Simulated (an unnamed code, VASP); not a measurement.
HfTa11 in VASP and in the unnamed code

```
Hf Ta
1.0
    -4.95384    4.95384    4.95384
     3.30256   -3.30256    3.30256
     3.30256    3.30256   -3.30256
Hf Ta
1 11
Cartesian
  0.0000 0.0000 0.0000
  1.6513 1.6513 -1.6513
  1.6513 -1.6513 1.6513
  3.3026 0.0000 0.0000
  -1.7307 1.6702 1.6702
  -0.0028 3.2747 0.0387
  -0.0028 0.0387 3.2747
  1.7326 1.7031 1.7031
  -3.2231 3.2836 3.2836
  -1.6485 4.9817 1.6126
  -1.6485 1.6126 4.9817
  -0.0814 3.2507 3.2507
```

Alike in both runs: functional PBEsol; k mesh 2 × 3 × 3; occupations gaussian, width 0.15 eV; no spin polarisation.

The unnamed code relaxed the structure, and its values are those at the end. VASP's run is a single point on that final structure, the one shown.

```csv
,VASP,unnamed code
version,VASP 6.6.1,unnamed code
potentials or method,"VASP PAW PBE potentials, release 64 (Hf_pv, Ta_pv), cutoff 400 eV","plane waves, PAW"
valence electrons in the cell,131,169
```

The unnamed code gave:

```
gap on the k mesh at the Fermi level (eV) : none
rms of the force components (eV/Å)        : 0.016
```

Problem. What did VASP give for the same quantities?

Solution. gap on the k mesh at the Fermi level (eV): none; rms of the force components (eV/Å): 0.019.

VASP's potentials were made for PBE, not for PBEsol. A gap of «none» marks a metal or a gap that the smearing closes. VASP's potentials hold 131 valence electrons a cell and the unnamed code's 169, so a difference there can come from the potentials and not from the codes.

The k mesh is coarse, so the values compare programs but aren't converged. Neither program's run includes spin-orbit coupling.
